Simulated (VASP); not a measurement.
# SrB (Cmcm) in VASP: notebook

Runs on SrB. Level: PBE. Tasks: relaxation of the atoms, single point.

Program: VASP 6.6.1. These are calculated values, not measurements. Logs are shortened: lines on timing, memory, paths and dates and some standing lists are left out, and cuts for length are marked.

### Step 1. The cell of the first run

The structure is orthorhombic, space group Cmcm (No. 63). Conventional cell: a = 4.470 Å, b = 10.487 Å, c = 3.739 Å, α = 90.00°, β = 90.00°, γ = 90.00°. Sr (site symmetry m2m) has 7 B at 3.02 to 3.11 Å and 8 Sr at 3.48 to 3.74 Å within 4.0 Å. B (site symmetry m2m) has 2 B at 2.33 Å and 7 Sr at 3.02 to 3.11 Å within 3.2 Å.

### Step 2. Relaxation of the atoms, PBE

INCAR

```
SYSTEM = SrB
PREC = Accurate
ENCUT = 520
EDIFF = 1E-6
ISMEAR = 1
SIGMA = 0.0103
LREAL = .FALSE.
LASPH = .TRUE.
NELM = 60
ALGO = Normal
ISIF = 2
LWAVE = .FALSE.
LCHARG = .FALSE.
GGA = PE
IBRION = 2
NSW = 60
EDIFFG = -0.01
```

KPOINTS

```
Automatic mesh
0
G
  6 6 6
  0 0 0
```

POSCAR

```
SrB
1.0
    4.4704880000      0.0000000000      0.0000000000
    2.2352440000     -5.2433370000      0.0000000000
    0.0000000000      0.0000000000     -3.7392900000
Sr B
2 2
Direct
    0.3600000000      0.2800000000      0.7500000000
    0.6400000000      0.7200000000      0.2500000000
    0.0660000000      0.8680000000      0.7500000000
    0.9340000000      0.1320000000      0.2500000000
```

Potentials or basis: VASP PAW PBE potentials, release 64 (Sr_sv, B).

Started as:

```bash
cat potpaw_PBE.64/Sr_sv/POTCAR potpaw_PBE.64/B/POTCAR > POTCAR
mpirun -np 1 vasp_std > vasp.out
```

OUTCAR:

```text
SYSTEM = SrB
   PREC = Accurate
   ENCUT = 520
   EDIFF = 1E-6
   ISMEAR = 1
   LREAL = .FALSE.
   LASPH = .TRUE.
   NELM = 60
   ISIF = 2
   GGA = PE
   IBRION = 2
   NSW = 60
   EDIFFG = -0.01

 ion  position               nearest neighbor table
   1  0.360  0.280  0.750-   4 3.02   4 3.02   4 3.02   4 3.02   3 3.08   3 3.11   3 3.11   2 3.48
                             2 3.48   2 3.72   2 3.72   2 3.72   2 3.72
   2  0.640  0.720  0.250-   3 3.02   3 3.02   3 3.02   3 3.02   4 3.08   4 3.11   4 3.11   1 3.48
                             1 3.48   1 3.72   1 3.72   1 3.72   1 3.72
   3  0.066  0.868  0.750-   2 3.02   2 3.02   2 3.02   2 3.02   1 3.08   1 3.11   1 3.11
   4  0.934  0.132  0.250-   1 3.02   1 3.02   1 3.02   1 3.02   2 3.08   2 3.11   2 3.11

  LATTYP: Found a base centered orthorhombic cell.
 ALAT       =     4.4704880000
 B/A-ratio  =     2.3457559891
 C/A-ratio  =     0.8364388854

  Lattice vectors:

 A1 = (   2.2352440000,   5.2433370000,   0.0000000000)
 A2 = (   2.2352440000,  -5.2433370000,   0.0000000000)
 A3 = (   0.0000000000,   0.0000000000,  -3.7392900000)

Analysis of symmetry for initial positions (statically):
=====================================================================
 Subroutine PRICEL returns:
 Original cell was already a primitive cell.

 Routine SETGRP: Setting up the symmetry group for a
 base centered orthorhombic supercell.

 Subroutine GETGRP returns: Found  8 space group operations
 (whereof  4 operations were pure point group operations)
 out of a pool of  8 trial point group operations.

The static configuration has the point symmetry C_2h.
 The point group associated with its full space group is D_2h.

Analysis of symmetry for dynamics (positions and initial velocities):
=====================================================================
 Subroutine PRICEL returns:
 Original cell was already a primitive cell.

 Routine SETGRP: Setting up the symmetry group for a
 base centered orthorhombic supercell.

 Subroutine GETGRP returns: Found  8 space group operations
 (whereof  4 operations were pure point group operations)
 out of a pool of  8 trial point group operations.

The dynamic configuration has the point symmetry C_2h.
 The point group associated with its full space group is D_2h.

 Subroutine INISYM returns: Found  8 space group operations
 (whereof  4 operations are pure point group operations),
 and found     1 'primitive' translations

----------------------------------------------------------------------------------------

                                     Primitive cell

  volume of cell :      87.6500

  direct lattice vectors                    reciprocal lattice vectors
     4.470488000  0.000000000  0.000000000     0.223689226  0.095359120  0.000000000
     2.235244000 -5.243337000  0.000000000     0.000000000 -0.190718239  0.000000000
     0.000000000  0.000000000 -3.739290000     0.000000000  0.000000000 -0.267430448

  length of vectors
     4.470488000  5.699903388  3.739290000     0.243167085  0.190718239  0.267430448

  position of ions in fractional coordinates (direct lattice)
     0.360000000  0.280000000  0.750000000
     0.640000000  0.720000000  0.250000000
     0.066000000  0.868000000  0.750000000
     0.934000000  0.132000000  0.250000000

  ion indices of the primitive-cell ions
   primitive index   ion index
                 1           1
                 2           2
                 3           3
                 4           4

----------------------------------------------------------------------------------------

 KPOINTS: Automatic mesh

Automatic generation of k-mesh.
 Grid dimensions read from file:
 generate k-points for:    6    6    6

 Generating k-lattice:

  Cartesian coordinates                     Fractional coordinates (reciprocal lattice)
     0.037281538  0.015893187  0.000000000     0.166666667 -0.000000000  0.000000000
     0.000000000 -0.031786373  0.000000000     0.000000000  0.166666667  0.000000000
     0.000000000  0.000000000 -0.044571741     0.000000000  0.000000000  0.166666667

  Length of vectors
     0.040527848  0.031786373  0.044571741

  Shift w.r.t. Gamma in fractional coordinates (k-lattice)
     0.000000000  0.000000000  0.000000000

 Subroutine IBZKPT returns following result:
 ===========================================

 Found     52 irreducible k-points:

 Following reciprocal coordinates:
            Coordinates               Weight
  0.000000  0.000000  0.000000      1.000000
  0.166667  0.000000  0.000000      4.000000
  0.333333 -0.000000  0.000000      4.000000
  0.500000  0.000000  0.000000      2.000000
  0.000000  0.166667  0.000000      2.000000
  0.333333  0.166667  0.000000      2.000000
[... 16 lines left out ...]
  0.000000  0.333333  0.166667      4.000000
 -0.333333  0.333333  0.166667      4.000000
 [... further k-points ...]
   k-points           NKPTS =     52   k-points in BZ     NKDIM =     52   number of bands    NBANDS=     17
   number of dos      NEDOS =    301   number of ions     NIONS =      4
   total plane-waves  NPLWV =  42336
   dimension x,y,z NGX =    36 NGY =   42 NGZ =   28
   dimension x,y,z NGXF=    72 NGYF=   84 NGZF=   56
   ions per type =               2   2
   NGX,Y,Z   is equivalent  to a cutoff of  13.39, 12.25, 12.45 a.u.
   NGXF,Y,Z  is equivalent  to a cutoff of  26.77, 24.50, 24.90 a.u.
 SYSTEM =  SrB
   PREC   = accura    normal or accurate (medium, high low for compatibility)
   ISTART =      0    job   : 0-new  1-cont  2-samecut
   ICHARG =      2    charge: 1-file 2-atom 10-const
   ISPIN  =      1    spin polarized calculation?
   LNONCOLLINEAR =      F non collinear calculations
   LSORBIT =      F    spin-orbit coupling
   LASPH  =      T    aspherical Exc in radial PAW
   ENCUT  =  520.0 eV  38.22 Ry    6.18 a.u.   8.31 10.60  6.95*2*pi/ulx,y,z
   NELM   =     60;   NELMIN=  2; NELMDL= -5     # of ELM steps
   EDIFF  = 0.1E-05   stopping-criterion for ELM
   LREAL  =      F    real-space projection
   EDIFFG = -.1E-01   stopping-criterion for IOM
   NSW    =     60    number of steps for IOM
   IBRION =      2    ionic relax: 0-MD 1-quasi-New 2-CG
   NFREE  =      1    steps in history (QN), initial steepest desc. (CG)
   ISIF   =      2    stress and relaxation
   ISYM   =      2    0-nonsym 1-usesym 2-fastsym
   POTIM  = 0.5000    time-step for ionic-motion
   TEBEG  =    0.0;   TEEND  =   0.0 temperature during run
   PSTRESS=    0.0 pullay stress
   NELECT =      26.0000    total number of electrons
   NUPDOWN=      -1.0000    fix difference up-down
   EMIN   =  10.00;   EMAX   =-10.00  energy-range for DOS
   EFERMI =   0.00;   METHOD = LEGACY
   ISMEAR =     1;   SIGMA  =   0.01  broadening in eV -4-tet -1-fermi 0-gaus
   EFERMI_NEDOS =   21; number of points for ismear=-14 and -15
   IALGO  =     38    algorithm
   IMIX   =      4    mixing-type and parameters
     AMIX     =   0.40;   BMIX     =  1.00
     AMIX_MAG =   1.60;   BMIX_MAG =  1.00
  volume/ion in A,a.u.               =      21.91       147.87
  Fermi-wavevector in a.u.,A,eV,Ry     =   1.091814  2.063229 16.218931  1.192058
  Thomas-Fermi vector in A             =   2.228067
   LORBIT       =      0    0 simple, 1 ext, 2 COOP (PROOUT), +10 PAW based schemes
   GGA     = PE    functional components
   LHFCALC =     F    Hartree Fock is set to
   AEXX    =    0.0000 exact exchange contribution
   IVDW    =     0    specifies the selected vdW correction
   LEPSILON=     F    determine dielectric tensor
   LRPA    =     F    only Hartree local field effects (RPA)
 conjugate gradient relaxation of ions
 non-spin polarized calculation
 Methfessel and Paxton  Order N= 1 SIGMA  =   0.01
  energy-cutoff  :      520.00
  volume of cell :       87.65
 maximum number of plane-waves:      2380
 NGX is ok and might be reduce to    36

--------------------------------------- Ionic step        1  -------------------------------------------

 number of electron      25.9999999 magnetization

 Free energy of the ion-electron system (eV)
  ---------------------------------------------------
  ext. energy  EPLUGINS =         0.00000000
  ---------------------------------------------------
  free energy    TOTEN  =       -13.87560155 eV

  energy without entropy =      -13.87550092  energy(sigma->0) =      -13.87556801

------------------------ aborting loop because EDIFF is reached ----------------------------------------

  FORCE on cell =-STRESS in cart. coord.  units (eV):
  Direction    XX          YY          ZZ          XY          YZ          ZX
  --------------------------------------------------------------------------------------
  -------------------------------------------------------------------------------------
  Total       -1.8323102     -0.9068016     -1.3089210      0.0000000     -0.0000000      0.0000000
  in kB      -33.4932844    -16.5756663    -23.9261131      0.0000000     -0.0000000      0.0000000
  external PRESSURE =     -24.6650213 kB  Pullay stress =       0.0000000 kB
[... 95 lines left out ...]
  FREE ENERGIE OF THE ION-ELECTRON SYSTEM (eV)
  ---------------------------------------------------
  free  energy   TOTEN  =       -14.8867250760 eV

  energy  without entropy=      -14.8867397827  energy(sigma->0) =      -14.88672998

[... ionic steps 4 to 8 ...]

--------------------------------------- Ionic step        9  -------------------------------------------

 number of electron      26.0000000 magnetization

------------------------ aborting loop because EDIFF is reached ----------------------------------------

  FORCE on cell =-STRESS in cart. coord.  units (eV):
  Direction    XX          YY          ZZ          XY          YZ          ZX
  --------------------------------------------------------------------------------------
  -------------------------------------------------------------------------------------
  Total        0.5303047      1.0410142     -7.9703008      0.0000000      0.0000000      0.0000000
  in kB        9.6935794     19.0289737   -145.6912405      0.0000000      0.0000000      0.0000000
  external PRESSURE =     -38.9895625 kB  Pullay stress =       0.0000000 kB
[... 61 lines left out ...]
  energy  without entropy=      -15.0155303448  energy(sigma->0) =      -15.01551811

--------------------------------------- Ionic step       11  -------------------------------------------

 number of electron      26.0000000 magnetization

 Free energy of the ion-electron system (eV)
  ---------------------------------------------------
  ext. energy  EPLUGINS =         0.00000000
  ---------------------------------------------------
  free energy    TOTEN  =       -15.01557420 eV

  energy without entropy =      -15.01559299  energy(sigma->0) =      -15.01558046

 E-fermi :   3.4351     XC(G=0):  -9.3136

 val. band max:        3.4295127515   @ k =  -0.1667   0.1667   0.3333
 cond. band min:       3.4528410710   @ k =  -0.1667   0.3333   0.3333
 fundamental gap:      0.0233283195
 Fermi energy:         3.4351272732

 k-point     1 :       0.0000    0.0000    0.0000
  band No.  band energies     occupation
      1     -32.1601      2.00000
      2     -32.0389      2.00000
      3     -14.6213      2.00000
      4     -14.1957      2.00000
      5     -14.1540      2.00000
      6     -14.0378      2.00000
[... 9 lines left out ...]
     16       5.6260      0.00000
     17       6.8483      0.00000
[... 443 lines left out ...]
      1     -32.0999      2.00000
      2     -32.0806      2.00000
      3     -14.5170      2.00000
      4     -14.3323      2.00000
      5     -14.2690      2.00000
      6     -14.0457      2.00000
[... 9 lines left out ...]
     16       4.9785      0.00000
     17       6.6929      0.00000

 [... further k-points ...]

------------------------ aborting loop because EDIFF is reached ----------------------------------------

  FORCE on cell =-STRESS in cart. coord.  units (eV):
  Direction    XX          YY          ZZ          XY          YZ          ZX
  --------------------------------------------------------------------------------------
  -------------------------------------------------------------------------------------
  Total        0.6033653      1.0578752     -8.0562013      0.0000000      0.0000000      0.0000000
  in kB       11.0290751     19.3371819   -147.2614385      0.0000000      0.0000000      0.0000000
  external PRESSURE =     -38.9650605 kB  Pullay stress =       0.0000000 kB
[... 19 lines left out ...]
  FREE ENERGIE OF THE ION-ELECTRON SYSTEM (eV)
  ---------------------------------------------------
  free  energy   TOTEN  =       -15.0155742027 eV

  energy  without entropy=      -15.0155929858  energy(sigma->0) =      -15.01558046

 reached required accuracy - stopping structural energy minimisation
```

Wall time 7.9 min (1 thread of Intel Xeon 8481C, shared host); peak memory 0.25 GiB.

Results:

* Free energy: -15.0156 eV
* Energy gained by relaxing: 285.0 meV/atom
* Ionic steps: 11
* Pressure after relaxing: -3.9 GPa
* Largest force after relaxing: 0.004 eV/Å
* Band gap on the k mesh: zero (bands 13 and 14 overlap by 1.30 eV)

Forces on the atoms (eV/Å):
```
Sr   0.000 -0.004  0.000
Sr   0.000  0.004  0.000
B    0.000  0.001  0.000
B    0.000 -0.001  0.000
```

The path:
| step | energy change (eV) | largest force (eV/Å) | pressure (GPa) |
| --- | --- | --- | --- |
| 1 | 0.0000 | 2.1030 | -2.47 |
| 2 | -0.4535 | 2.1995 | -2.91 |
| 3 | -1.0111 | 0.9533 | -3.68 |
| 4 | -0.9060 | 1.0759 | -2.53 |
| 5 | -1.1344 | 0.1390 | -3.62 |
| 6 | -1.1377 | 0.1341 | -3.70 |
| 7 | -1.1376 | 0.1290 | -3.72 |
| 8 | -1.1394 | 0.0492 | -3.82 |
| 9 | -1.1397 | 0.0392 | -3.90 |
| 10 | -1.1399 | 0.0190 | -3.90 |
| 11 | -1.1400 | 0.0039 | -3.90 |

Final structure:
```yaml
crystal:
  lattice:
    - [4.47049, 0.00000, 0.00000]
    - [2.23524, -5.24334, 0.00000]
    - [0.00000, 0.00000, -3.73929]
  atoms:
    - { symbol: Sr, position: [0.35794, 0.28412, 0.75000] }
    - { symbol: Sr, position: [0.64206, 0.71588, 0.25000] }
    - { symbol: B, position: [0.02605, 0.94789, 0.75000] }
    - { symbol: B, position: [0.97395, 0.05211, 0.25000] }
```

(Continued in part 2 of 2.)

The gap in the log of VASP goes by the Fermi energy; the results here count the filled bands.